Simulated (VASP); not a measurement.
Pb, 3 atoms in the cell. Symmetry: P6/mmm, No. 191, hexagonal system. Conventional cell: a = 5.893 Å, b = 5.893 Å, c = 3.505 Å, α = 90.00°, β = 90.00°, γ = 120.00°. Pb (site symmetry 6/mmm) has 14 Pb at 3.51 to 3.83 Å within 4.6 Å. Pb (site symmetry -6m2) has 11 Pb at 3.40 to 3.83 Å within 4.5 Å. This isn't the form of Pb at room conditions, which is fcc.

- Program: VASP 6.6.1
- Task: single point
- Functional: BLYP
- Potentials or basis: VASP PAW PBE potentials, release 64 (Pb_d)
- Cutoff: 520 eV
- k mesh: 8 × 8 × 12
- Occupations: fermi-dirac, width 0.1 eV
- Spin: no spin polarisation
- Dipole correction: no
- Further INCAR settings: ALGO = Normal; EDIFF = 1e-06; NBANDS = 28

Potentials or basis: VASP PAW PBE potentials, release 64 (Pb_d).

The run is started by

```sh
$ cat potpaw_PBE.64/Pb_d/POTCAR > POTCAR
$ mpirun -np 1 vasp_std > vasp.out
```

Hardware: 1 thread of Intel(R) Xeon(R) 6975P-C (Granite Rapids) (shared host).

Task: How long does it take, and how much memory?

Result: Run time: 78 s on 1 thread of Intel(R) Xeon(R) 6975P-C (Granite Rapids), with other jobs on the host, peak memory 0.32 GiB. Counts: scf iterations 12, k points 70.
